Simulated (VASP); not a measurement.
ZrBeB, 3 atoms in the cell. Symmetry: P-6m2, No. 187, hexagonal system. The conventional cell has a = 3.599 Å, b = 3.599 Å, c = 3.295 Å, α = 90.00°, β = 90.00°, γ = 120.00°. Within 3.6 Å of Zr (site symmetry -6m2) lie 6 Be at 2.65 Å and 6 B at 2.65 Å and 8 Zr at 3.29 to 3.60 Å. Within 2.8 Å of Be (site symmetry -6m2) lie 3 B at 2.08 Å and 6 Zr at 2.65 Å. B (site symmetry -6m2) has 3 Be at 2.08 Å and 6 Zr at 2.65 Å within 2.8 Å.  This cell differs from its parent crystal: biaxial strain in the a-b plane: +6.0 %, then relaxed in part.

| Property | Result |
| --- | --- |
| Program | VASP 6.6.1 |
| Task | single point |
| Functional | PBEsol |
| Potentials or basis | VASP PAW PBE potentials, release 64 (Zr_sv, Be, B) |
| Cutoff | 520 eV |
| k mesh | 15 × 15 × 12 |
| Occupations | gaussian, width 0.1 eV |
| Spin | no spin polarisation |
| Dipole correction | no |
| Further INCAR settings | ALGO = Fast; EDIFF = 1e-06; NBANDS = 16 |

Potentials or basis: VASP PAW PBE potentials, release 64 (Zr_sv, Be, B).

Run with:

```sh
$ cat potpaw_PBE.64/Zr_sv/POTCAR potpaw_PBE.64/Be/POTCAR potpaw_PBE.64/B/POTCAR > POTCAR
$ mpirun -np 1 vasp_std > vasp.out
```

Hardware: 1 thread of Intel(R) Xeon(R) Platinum 8259CL CPU @ 2.50GHz (Skylake/Cascade Lake) (shared host).

Task: Estimate the wall time of this run.

Result: Run time: 2.4 min on 1 thread of Intel(R) Xeon(R) Platinum 8259CL CPU @ 2.50GHz (Skylake/Cascade Lake), with other jobs on the host, peak memory 0.25 GiB. Counts: scf iterations 18, k points 189.
